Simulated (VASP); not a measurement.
# SiW3 (Im-3m) in VASP: notebook, part 2 of 2

VASP 6.6.1. Earlier steps stand in the parts before.

## 3. Single point, r2SCAN

POSCAR reads:

```
SiW3
1.0
   -2.6061700000      2.6061700000      2.6061700000
    2.6061700000     -2.6061700000      2.6061700000
    2.6061700000      2.6061700000     -2.6061700000
Si W
1 3
Direct
    0.0000000000      0.0000000000      0.0000000000
    0.5000000000      0.5000000000      0.0000000000
    0.5000000000      0.0000000000      0.5000000000
    0.0000000000      0.5000000000      0.5000000000
```

INCAR.step1 reads:

```
PREC     = Accurate       # precision mode
ENCUT    = 550            # plane-wave cutoff, eV
ISMEAR   = 0              # smearing method
SIGMA    = 0.1            # smearing width, eV
LREAL    = F              # projectors in reciprocal space
LASPH    = T              # aspherical terms in the spheres
NELM     = 120            # most SCF steps
NBANDS   = 31             # bands
GGA      = PE             # functional
ALGO     = Normal         # electronic algorithm
EDIFF    = 1E-5           # SCF threshold, eV
LWAVE    = T              # write WAVECAR
LCHARG   = F              # write CHGCAR
GGA_COMPAT= F
```

INCAR.step2 reads:

```
PREC     = Accurate       # precision mode
ENCUT    = 550            # plane-wave cutoff, eV
EDIFF    = 1E-6           # SCF threshold, eV
ISMEAR   = 0              # smearing method
SIGMA    = 0.1            # smearing width, eV
LREAL    = F              # projectors in reciprocal space
LASPH    = T              # aspherical terms in the spheres
NELM     = 120            # most SCF steps
ALGO     = Normal         # electronic algorithm
ISIF     = 2              # what is computed and relaxed
LWAVE    = F              # write WAVECAR
LCHARG   = F              # write CHGCAR
METAGGA  = R2SCAN         # meta-GGA
LMIXTAU  = T            
NBANDS   = 31             # bands
ISTART   = 1            
GGA_COMPAT= F
```

KPOINTS reads:

```
regular mesh
0
Gamma
  6 6 6
```

Potentials or basis: VASP PAW PBE potentials, release 64 (Si, W_sv).

Run with:

```
$ cat potpaw_PBE.64/Si/POTCAR potpaw_PBE.64/W_sv/POTCAR > POTCAR
$ cp INCAR.step1 INCAR
$ mpirun -np 1 vasp_std > vasp.out
$ cp INCAR.step2 INCAR
$ mpirun -np 1 vasp_std > vasp.out
```

OUTCAR:

```text
PREC = Accurate
   ENCUT = 550
   EDIFF = 1E-6
   ISMEAR = 0
   LREAL = F
   LASPH = T
   NELM = 120
   ISIF = 2
   METAGGA = R2SCAN
   ISTART = 1

 ion  position               nearest neighbor table
   1  0.000  0.000  0.000-   2 2.61   3 2.61   4 2.61   4 2.61   3 2.61   2 2.61
   2  0.500  0.500  0.000-   1 2.61   3 2.61   4 2.61   3 2.61   4 2.61   1 2.61
   3  0.500  0.000  0.500-   1 2.61   2 2.61   4 2.61   2 2.61   1 2.61   4 2.61
   4  0.000  0.500  0.500-   1 2.61   2 2.61   3 2.61   1 2.61   2 2.61   3 2.61

  LATTYP: Found a body centered cubic cell.
 ALAT       =     5.2123400000

  Lattice vectors:

 A1 = (  -2.6061700000,   2.6061700000,   2.6061700000)
 A2 = (   2.6061700000,  -2.6061700000,   2.6061700000)
 A3 = (   2.6061700000,   2.6061700000,  -2.6061700000)

Analysis of symmetry for initial positions (statically):
=====================================================================
 Subroutine PRICEL returns:
 Original cell was already a primitive cell.

[... 161 lines left out ...]
  free energy    TOTEN  =      -156.96793993 eV

  energy without entropy =     -156.94258008  energy(sigma->0) =     -156.95526000

 E-fermi :   8.9731     XC(G=0): -13.2379

 val. band max:        8.9730280154   @ k =   0.5000   0.5000   0.5000
 cond. band min:       9.0019081203   @ k =   0.3333   0.1667   0.0000
 fundamental gap:      0.0288801049
 Fermi energy:         8.9731468006

 k-point     1 :       0.0000    0.0000    0.0000
  band No.  band energies     occupation
      1     -66.9355      2.00000
      2     -66.7529      2.00000
      3     -66.7529      2.00000
      4     -31.0771      2.00000
      5     -31.0771      2.00000
      6     -31.0771      2.00000
[... 533 lines left out ...]
     30      12.7882      0.00000
     31      15.1551      0.00000

------------------------ aborting loop because EDIFF is reached ----------------------------------------

  FORCE on cell =-STRESS in cart. coord.  units (eV):
  Direction    XX          YY          ZZ          XY          YZ          ZX
  --------------------------------------------------------------------------------------
  -------------------------------------------------------------------------------------
  Total       -1.0887574     -1.0887574     -1.0887574      0.0000000      0.0000000     -0.0000000
  in kB      -24.6361865    -24.6361865    -24.6361865      0.0000000      0.0000000     -0.0000000
  external PRESSURE =     -24.6361865 kB  Pullay stress =       0.0000000 kB

 VOLUME and BASIS-vectors are now :
 -----------------------------------------------------------------------------
  energy-cutoff  :      550.00
  volume of cell :       70.81
      direct lattice vectors                 reciprocal lattice vectors
    -2.606170000  2.606170000  2.606170000     0.000000000  0.191852412  0.191852412
     2.606170000 -2.606170000  2.606170000     0.191852412  0.000000000  0.191852412
     2.606170000  2.606170000 -2.606170000     0.191852412  0.191852412  0.000000000

 POSITION                                       TOTAL-FORCE (eV/Angst)
 -----------------------------------------------------------------------------------
      0.00000      0.00000      0.00000        -0.000000      0.000000     -0.000000
      0.00000      0.00000      2.60617        -0.000000      0.000000     -0.000000
      0.00000      2.60617      0.00000         0.000000     -0.000000      0.000000
      2.60617      0.00000      0.00000         0.000000      0.000000      0.000000
 -----------------------------------------------------------------------------------
    total drift:                                0.000000      0.000000     -0.000000

  FREE ENERGIE OF THE ION-ELECTRON SYSTEM (eV)
  ---------------------------------------------------
  free  energy   TOTEN  =      -156.9679399262 eV

  energy  without entropy=     -156.9425800827  energy(sigma->0) =     -156.95526000
```

OUTCAR.step1:

```text
PREC = Accurate
   ENCUT = 550
   ISMEAR = 0
   LREAL = F
[... 762 lines left out ...]
      0.00000      0.00000      0.00000        -0.000000      0.000000     -0.000000
      0.00000      0.00000      2.60617        -0.000000      0.000000      0.000000
      0.00000      2.60617      0.00000        -0.000000      0.000000     -0.000000
      2.60617      0.00000      0.00000         0.000000     -0.000000     -0.000000
 -----------------------------------------------------------------------------------
    total drift:                                0.000000      0.000000     -0.000000

  FREE ENERGIE OF THE ION-ELECTRON SYSTEM (eV)
  ---------------------------------------------------
  free  energy   TOTEN  =       -38.8979957315 eV

  energy  without entropy=      -38.8714525812  energy(sigma->0) =      -38.88472416
```

It took 3 min on 1 thread of Intel Xeon 8481C, shared host; peak memory 0.23 GiB.

What came out:

| Item | Value |
| --- | --- |
| Free energy | -156.9679 eV |
| Pressure | -2.5 GPa |
| Band gap on the k mesh | zero (bands 23 and 24 overlap by 1.56 eV) |

Caveat: the PAW data sets were made with another functional, which shifts forces and pressure a little; spin-orbit coupling is left out, which moves the levels of the heavy elements.

## 4. Single point, revPBE

INCAR reads:

```
SYSTEM = SiW3
ALGO = Normal ; EDIFF = 1E-6
ENCUT = 500 ; GGA = RE
GGA_COMPAT = .False. ; ISIF = 2
ISMEAR = 0 ; LASPH = .True.
LCHARG = .False. ; LREAL = .False.
LWAVE = .False. ; NBANDS = 31
NELM = 120 ; PREC = Accurate
SIGMA = 0.1
```

KPOINTS reads:

```
k-points
0
Gamma
  6 6 6
  0 0 0
```

POSCAR is that of step 3.

Run with:

```
$ cat potpaw_PBE.64/Si/POTCAR potpaw_PBE.64/W_sv/POTCAR > POTCAR
$ mpirun -np 1 vasp_std > vasp.out
```

It took 26 s on 1 thread of Intel Xeon 8481C, shared host; peak memory 0.21 GiB.

It converged, with:

```yaml
Free_energy: -37.3654 eV
Pressure: 2.5 GPa
Band_gap_on_the_k_mesh: zero (bands 23 and 24 overlap by 1.50 eV)
```

Levels at points of the mesh, in eV from the Fermi level:
```csv
k point,band 18,band 19,band 20,band 21,band 22,band 23,band 24,band 25,band 26,band 27
"(0.00, 0.00, 0.00)",-3.71,-3.71,-0.35,-0.35,-0.35,0.43,0.43,1.98,1.98,1.98
"(0.50, 0.00, 0.00)",-2.05,-1.76,-1.66,-1.01,-0.43,-0.34,-0.32,-0.15,0.81,1.82
"(0.50, 0.50, 0.50)",-2.95,-2.95,-2.74,-2.74,-2.74,0.02,0.02,1.19,1.19,1.19
```

Caveat: the PAW data sets were made with another functional, which shifts forces and pressure a little; spin-orbit coupling is left out, which moves the levels of the heavy elements.

## 5. The runs side by side

```csv
level,potentials or basis,cutoff (eV),gap on the mesh (eV),pressure (GPa)
LDA,"VASP PAW LDA potentials, release 64 (Si, W_sv)",500,none,-8.4
r2SCAN,"VASP PAW PBE potentials, release 64 (Si, W_sv)",550,none,-2.5
revPBE,"VASP PAW PBE potentials, release 64 (Si, W_sv)",500,none,2.5
```

Alike in all rows: task single point; no spin polarisation; cell as given; k mesh 6 × 6 × 6; smearing gaussian 0.1 eV.

Caveats: spin-orbit coupling is left out, which moves the levels of the heavy elements; the PAW data sets were made with another functional, which shifts forces and pressure a little (at least some runs); the cell stands under tension (at least some runs).

Absolute energies hang on the potentials; compare differences alone.

The gap in the log of VASP goes by the Fermi energy; the results here count the filled bands.